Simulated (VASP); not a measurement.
Wanted: the native input for a VASP 6.6.1 run.

- Task: single point
- Functional: PBE
- Potentials or basis: VASP PAW PBE potentials, release 64 (Bi_d, Se)
- Cutoff: 520 eV
- k mesh: 6 × 6 × 6
- Occupations: gaussian, width 0.02 eV
- Spin: no spin polarisation
- Dipole correction: no
- Further INCAR settings: ALGO = Normal; EDIFF = 1e-06; NBANDS = 32

The structure of Bi2Se3 lies in POSCAR:

```
Bi2Se3
1.0
    2.0898482842      1.2065744694     10.1579281443
   -2.0898482842      1.2065744694     10.1579281443
    0.0000000000     -2.4131489389     10.1579281443
Bi Se
2 3
Direct
    0.3972558149      0.3972558149      0.3972558149
    0.6027441851      0.6027441851      0.6027441851
    0.0000000000      0.0000000000      0.0000000000
    0.2178621653      0.2178621653      0.2178621653
    0.7821378347      0.7821378347      0.7821378347
```

The input as run:

INCAR

```
PREC = Accurate
ENCUT = 520
EDIFF = 1E-6
ISMEAR = 0
SIGMA = 0.02
LREAL = False
LASPH = True
NELM = 60
ALGO = Normal
ISIF = 2
LWAVE = False
LCHARG = False
GGA = PE
NBANDS = 32
```

KPOINTS

```
Automatic mesh
0
Gamma
  6 6 6
```

Potentials or basis: VASP PAW PBE potentials, release 64 (Bi_d, Se).

Command:

```console
$ cat potpaw_PBE.64/Bi_d/POTCAR potpaw_PBE.64/Se/POTCAR > POTCAR
$ mpirun -np 1 vasp_std > vasp.out
```

It gave:

- Pressure: 0.3 GPa
- Largest force: 0.006 eV/Å
- Band gap on the k mesh: 0.56 eV

Caveat: spin-orbit coupling is left out, which moves the levels of the heavy elements.

It took 7.6 min on 1 thread of Intel(R) Xeon(R) 6975P-C (Granite Rapids), on a shared host, peak memory 0.94 GiB.
